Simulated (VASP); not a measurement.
# Hg (Pm-3n) in VASP: relaxation of cell and atoms with PBE+D3(BJ)

Aim: the relaxation of cell and atoms of Hg with PBE+D3(BJ).

Everything below comes from runs of VASP 6.6.1. Logs are shortened: lines on timing, memory, paths and dates and some standing lists are left out, and cuts for length are marked.

## Step 1: The cell of the first run

The structure is cubic, space group Pm-3n (No. 223). The conventional cell has a = 6.136 Å, b = 6.136 Å, c = 6.136 Å, α = 90.00°, β = 90.00°, γ = 90.00°. Within 4.5 Å of Hg (site symmetry m-3) lie 12 Hg at 3.43 Å. Hg (site symmetry -4m2) has 14 Hg at 3.07 to 3.76 Å within 4.0 Å.

## Step 2: Relaxation of cell and atoms, PBE+D3(BJ)

The input, INCAR:

```
SYSTEM = Hg
PREC = Accurate
ENCUT = 600
EDIFF = 1E-6
ISMEAR = -1
SIGMA = 0.02
LREAL = .FALSE.
LASPH = .TRUE.
NELM = 100
ALGO = Normal
ISIF = 3
LWAVE = .FALSE.
LCHARG = .FALSE.
GGA = PE
IVDW = 12
IBRION = 2
NSW = 80
EDIFFG = -0.005
```

The input, KPOINTS:

```
Automatic mesh
0
G
  4 4 4
  0 0 0
```

The input, POSCAR:

```
Hg
1.0
    6.1361581600      0.0000000000      0.0000000000
    0.0000000000      6.1361581600      0.0000000000
    0.0000000000      0.0000000000      6.1361581600
Hg
8
Direct
    0.0000000000      0.0000000000      0.0000000000
    0.5000000000      0.2500000000      0.0000000000
    0.5000000000      0.7500000000      0.0000000000
    0.0000000000      0.5000000000      0.2500000000
    0.2500000000      0.0000000000      0.5000000000
    0.7500000000      0.0000000000      0.5000000000
    0.5000000000      0.5000000000      0.5000000000
    0.0000000000      0.5000000000      0.7500000000
```

Potentials or basis: VASP PAW PBE potentials, release 64 (Hg).

The run is started by

```
$ cat potpaw_PBE.64/Hg/POTCAR > POTCAR
$ mpirun -np 1 vasp_std > vasp.out
```

OUTCAR:

```text
SYSTEM = Hg
   PREC = Accurate
   ENCUT = 600
   EDIFF = 1E-6
   ISMEAR = -1
   LREAL = .FALSE.
   LASPH = .TRUE.
   NELM = 100
   ISIF = 3
   GGA = PE
   IVDW = 12
   IBRION = 2
   NSW = 80
   EDIFFG = -0.005
 IVDW          = 12

 ion  position               nearest neighbor table
   1  0.000  0.000  0.000-   2 3.43   3 3.43   4 3.43   5 3.43   6 3.43   8 3.43   5 3.43   6 3.43
                             4 3.43   8 3.43   2 3.43   3 3.43
   2  0.500  0.250  0.000-   3 3.07   3 3.07   7 3.43   7 3.43   1 3.43   1 3.43   8 3.76   5 3.76
                             6 3.76   5 3.76   6 3.76   4 3.76   4 3.76   8 3.76
   3  0.500  0.750  0.000-   2 3.07   2 3.07   7 3.43   7 3.43   1 3.43   1 3.43   8 3.76   5 3.76
                             6 3.76   5 3.76   6 3.76   4 3.76   4 3.76   8 3.76
   4  0.000  0.500  0.250-   8 3.07   8 3.07   1 3.43   7 3.43   1 3.43   7 3.43   3 3.76   5 3.76
                             6 3.76   5 3.76   6 3.76   2 3.76   3 3.76   2 3.76
   5  0.250  0.000  0.500-   6 3.07   6 3.07   7 3.43   1 3.43   7 3.43   1 3.43   8 3.76   4 3.76
                             2 3.76   3 3.76   4 3.76   2 3.76   8 3.76   3 3.76
   6  0.750  0.000  0.500-   5 3.07   5 3.07   7 3.43   1 3.43   7 3.43   1 3.43   8 3.76   4 3.76
                             2 3.76   3 3.76   4 3.76   2 3.76   8 3.76   3 3.76
   7  0.500  0.500  0.500-   2 3.43   3 3.43   4 3.43   5 3.43   6 3.43   8 3.43   2 3.43   3 3.43
                             5 3.43   6 3.43   4 3.43   8 3.43
   8  0.000  0.500  0.750-   4 3.07   4 3.07   7 3.43   1 3.43   1 3.43   7 3.43   3 3.76   2 3.76
                             5 3.76   5 3.76   6 3.76   2 3.76   3 3.76   6 3.76

  LATTYP: Found a simple cubic cell.
 ALAT       =     6.1361581600

  Lattice vectors:

 A1 = (   6.1361581600,   0.0000000000,   0.0000000000)
 A2 = (   0.0000000000,   6.1361581600,   0.0000000000)
 A3 = (   0.0000000000,   0.0000000000,   6.1361581600)

Analysis of symmetry for initial positions (statically):
=====================================================================
 Subroutine PRICEL returns:
 Original cell was already a primitive cell.

 Routine SETGRP: Setting up the symmetry group for a
 simple cubic supercell.

 Subroutine GETGRP returns: Found 48 space group operations
 (whereof 24 operations were pure point group operations)
 out of a pool of 48 trial point group operations.

The static configuration has the point symmetry T_h .
 The point group associated with its full space group is O_h .

Analysis of symmetry for dynamics (positions and initial velocities):
=====================================================================
 Subroutine PRICEL returns:
 Original cell was already a primitive cell.

 Routine SETGRP: Setting up the symmetry group for a
 simple cubic supercell.

 Subroutine GETGRP returns: Found 48 space group operations
 (whereof 24 operations were pure point group operations)
 out of a pool of 48 trial point group operations.

The dynamic configuration has the point symmetry T_h .
 The point group associated with its full space group is O_h .

 Subroutine INISYM returns: Found 48 space group operations
 (whereof 24 operations are pure point group operations),
 and found     1 'primitive' translations

[... 96 lines left out ...]
   NFREE  =      1    steps in history (QN), initial steepest desc. (CG)
   ISIF   =      3    stress and relaxation
   ISYM   =      2    0-nonsym 1-usesym 2-fastsym
   POTIM  = 0.5000    time-step for ionic-motion
   TEBEG  =    0.0;   TEEND  =   0.0 temperature during run
   PSTRESS=    0.0 pullay stress
   NELECT =      96.0000    total number of electrons
   NUPDOWN=      -1.0000    fix difference up-down
   EMIN   =  10.00;   EMAX   =-10.00  energy-range for DOS
   EFERMI =   0.00;   METHOD = LEGACY
   ISMEAR =    -1;   SIGMA  =   0.02  broadening in eV -4-tet -1-fermi 0-gaus
   EFERMI_NEDOS =   21; number of points for ismear=-14 and -15
   IALGO  =     38    algorithm
   IMIX   =      4    mixing-type and parameters
     AMIX     =   0.40;   BMIX     =  1.00
     AMIX_MAG =   1.60;   BMIX_MAG =  1.00
  volume/ion in A,a.u.               =      28.88       194.89
  Fermi-wavevector in a.u.,A,eV,Ry     =   1.221618  2.308523 20.304656  1.492350
  Thomas-Fermi vector in A             =   2.356794
   LORBIT       =      0    0 simple, 1 ext, 2 COOP (PROOUT), +10 PAW based schemes
   GGA     = PE    functional components
   LHFCALC =     F    Hartree Fock is set to
   AEXX    =    0.0000 exact exchange contribution
   IVDW    =    12    specifies the selected vdW correction
   LEPSILON=     F    determine dielectric tensor
   LRPA    =     F    only Hartree local field effects (RPA)
 conjugate gradient relaxation of ions
 non-spin polarized calculation
  energy-cutoff  :      600.00
  volume of cell :      231.04
 maximum number of plane-waves:      7809
 NGX is ok and might be reduce to    50

--------------------------------------- Ionic step        1  -------------------------------------------

 number of electron      95.9999982 magnetization

 Free energy of the ion-electron system (eV)
  ---------------------------------------------------
  ext. energy  EPLUGINS =         0.00000000
  ---------------------------------------------------
  free energy    TOTEN  =        -1.38128163 eV

  energy without entropy =       -1.38022226  energy(sigma->0) =       -1.38075195

------------------------ aborting loop because EDIFF is reached ----------------------------------------

 Edisp (eV)   -2.90620

 E8    (eV) :    -1.3227
[... 37 lines left out ...]
--------------------------------------- Ionic step        2  -------------------------------------------

 number of electron      96.0000005 magnetization

 E-fermi :   1.2542     XC(G=0):  -9.8733

 val. band max:        1.1676931851   @ k =   0.5000   0.5000   0.0000
 cond. band min:       1.2857186925   @ k =   0.5000   0.0000   0.0000
 fundamental gap:      0.1180255075
 Fermi energy:         1.2542294270

 k-point     1 :       0.0000    0.0000    0.0000
  band No.  band energies     occupation
      1      -6.3601      2.00000
      2      -5.9564      2.00000
      3      -5.9564      2.00000
      4      -5.5936      2.00000
      5      -5.4352      2.00000
      6      -5.4352      2.00000
[... 772 lines left out ...]
--------------------------------------- Ionic step        6  -------------------------------------------

 number of electron      95.9999997 magnetization

 Free energy of the ion-electron system (eV)
  ---------------------------------------------------
  ext. energy  EPLUGINS =         0.00000000
  ---------------------------------------------------
  free energy    TOTEN  =        -1.13717274 eV

  energy without entropy =       -1.13340690  energy(sigma->0) =       -1.13528982

 E-fermi :   1.8916     XC(G=0): -10.3308

 val. band max:        1.8229077948   @ k =   0.5000   0.5000   0.0000
 cond. band min:       1.9008776105   @ k =   0.2500   0.2500   0.2500
 fundamental gap:      0.0779698157
 Fermi energy:         1.8915893734

 k-point     1 :       0.0000    0.0000    0.0000
  band No.  band energies     occupation
      1      -6.3852      2.00000
      2      -5.8087      2.00000
      3      -5.8087      2.00000
      4      -5.3982      2.00000
      5      -5.1980      2.00000
      6      -5.1980      2.00000
[... 628 lines left out ...]
  FREE ENERGIE OF THE ION-ELECTRON SYSTEM (eV)
  ---------------------------------------------------
  free  energy   TOTEN  =        -4.3638666288 eV

  energy  without entropy=       -4.3601007858  energy(sigma->0) =       -4.36198371

 reached required accuracy - stopping structural energy minimisation
```

Run time: 11 min. Hardware: 1 thread of Intel Xeon Platinum 8259CL at 2.50GHz (Skylake/Cascade Lake), shared host; peak memory 0.43 GiB.

Results:

```
Free energy                           : -4.3639 eV
Relaxed volume                        : 25.96 Å³/atom
Relaxed cell                          : a = 5.922 Å, b = 5.922 Å, c = 5.922 Å, α = 90.00°, β = 90.00°, γ = 90.00°
Space group after relaxing (to 0.1 Å) : Pm-3n (No. 223)
Energy gained by relaxing             : 9.5 meV/atom
Ionic steps                           : 6
Pressure after relaxing               : 0.0 GPa
Band gap on the k mesh                : zero (bands 48 and 49 overlap by 0.55 eV)
Dispersion energy per atom            : -0.403 eV
```

Step by step:
```csv
step,energy change (eV),largest force (eV/Å),pressure (GPa),volume (Å³)
1,0.0000,0.0000,-0.87,231.04
2,-0.0252,0.0000,-0.66,225.83
3,-0.0528,0.0000,-0.65,218.48
4,-0.0727,0.0000,0.37,204.24
5,-0.0754,0.0000,-0.16,209.17
6,-0.0764,0.0000,-0.03,207.66
```

Final structure:
```yaml
crystal:
  lattice:
    - [5.92178, 0.00000, 0.00000]
    - [0.00000, 5.92178, 0.00000]
    - [0.00000, 0.00000, 5.92178]
  atoms:
    - { symbol: Hg, position: [0.00000, 0.00000, 0.00000] }
    - { symbol: Hg, position: [0.50000, 0.25000, 0.00000] }
    - { symbol: Hg, position: [0.50000, 0.75000, 0.00000] }
    - { symbol: Hg, position: [0.00000, 0.50000, 0.25000] }
    - { symbol: Hg, position: [0.25000, 0.00000, 0.50000] }
    - { symbol: Hg, position: [0.75000, 0.00000, 0.50000] }
    - { symbol: Hg, position: [0.50000, 0.50000, 0.50000] }
    - { symbol: Hg, position: [0.00000, 0.50000, 0.75000] }
```

Levels at points of the mesh, in eV from the Fermi level:
```tsv
k point	band 46	band 47	band 48	band 49	band 50	band 51
(0.00, 0.00, 0.00)	-1.89	-1.89	0.27	1.85	1.85	1.85
(0.50, 0.00, 0.00)	-1.77	-0.63	-0.63	-0.28	-0.28	2.39
(0.50, 0.50, 0.00)	-0.79	-0.79	-0.07	0.10	0.93	0.93
(0.50, 0.50, 0.50)	-3.90	-3.66	-3.66	4.92	4.92	4.92
```

Caveat: spin-orbit coupling is left out, which moves the levels of the heavy elements.

The gap in the log of VASP goes by the Fermi energy; the results here count the filled bands.